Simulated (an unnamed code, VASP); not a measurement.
Two plane-wave programs on CoSn

INCAR

```
SYSTEM = CoSn
PREC = Accurate ; ENCUT = 600
EDIFF = 1E-7 ; ISMEAR = 0
SIGMA = 0.1 ; LREAL = .False.
LASPH = .True. ; NELM = 120
ALGO = Normal ; ISIF = 3
LWAVE = .False. ; LCHARG = .False.
GGA = PS ; IBRION = 2
NSW = 100 ; EDIFFG = -0.005
GGA_COMPAT = .False. ; NELMIN = 4
```

File KPOINTS:

```
Automatic mesh
0
Gamma
  9 9 8
  0 0 0
```

File POSCAR:

```
CoSn
1.0
    5.2460399276      0.0000000000      0.0000000000
   -2.6230199638      4.5432038466      0.0000000000
    0.0000000000      0.0000000000      4.1875903000
Co Sn
3 3
Direct
    0.0000000000      0.5000000000      0.0000000000
    0.5000000000      0.5000000000      0.0000000000
    0.5000000000      0.0000000000      0.0000000000
    0.6666666700      0.3333333300      0.5000000000
    0.3333333300      0.6666666700      0.5000000000
    0.0000000000      0.0000000000      0.0000000000
```

Input for the unnamed code:

```yaml
crystal:
  lattice:
    - [5.2460399276, 0.0, 0.0]
    - [-2.6230199638, 4.5432038466, 0.0]
    - [0.0, 0.0, 4.1875903]
  atoms:
    - { symbol: Co, position: [0.0, 0.5, 0.0] }
    - { symbol: Co, position: [0.5, 0.5, 0.0] }
    - { symbol: Co, position: [0.5, 0.0, 0.0] }
    - { symbol: Sn, position: [0.66666667, 0.33333333, 0.5] }
    - { symbol: Sn, position: [0.33333333, 0.66666667, 0.5] }
    - { symbol: Sn, position: [0.0, 0.0, 0.0] }
basis:
  ecutwfc: 420
kpoints:
  mp_grid: { grid: [9, 9, 8] }
hamiltonian:
  xc: pbesol
scf:
  occupations: { method: gaussian, width: 0.1 }
output:
  forces: true
  stress: true
  eigenvalues: true
relax:
  adjacent_minimum: "off"
  f_tol: 0.005
  max_steps: 80
  cell: { stress_tol: 0.05 }
```

Alike in both runs: task relaxation of cell and atoms; functional PBEsol; k mesh 9 × 9 × 8; occupations gaussian, width 0.1 eV; no spin polarisation.

|  | VASP | unnamed code |
| --- | --- | --- |
| version | VASP 6.6.1 | unnamed code |
| potentials or method | VASP PAW PBE potentials, release 64 (Co, Sn_d) | scalar-relativistic, plane waves, PAW |
| plane-wave cutoff (eV) | 600 | 420 |
| valence electrons in the cell | 69 | 93 |

|  | VASP | unnamed code | unnamed code less VASP |
| --- | --- | --- | --- |
| gap on the k mesh at the Fermi level, each at its own relaxed structure (eV) | none | none | - |
| relaxed volume (Å³/atom) | 16.39 | 16.39 | +0.006 |
| relaxed length of the cell vector where the two differ most in proportion (Å) | 4.167 | 4.168 | +0.0018 |

VASP's potentials were made for PBE, not for PBEsol. A gap of «none» marks a metal or a gap that the smearing closes. VASP's potentials hold 69 valence electrons a cell and the unnamed code's 93, so a difference there can come from the potentials and not from the codes.

Run times:

- unnamed code: 68 s of wall time on 2 threads of an Intel Xeon at 2.7 GHz, started by `dft run input.yaml --threads 2 --pin off --max-ram 5120MiB --backend cpu --events-out ev --progress --plain --runs-dir out`.

Each time is that of a single run on a shared host, so it is rough. The unnamed code's time covers its whole relaxation, of 4 steps. The unnamed code was a development build.
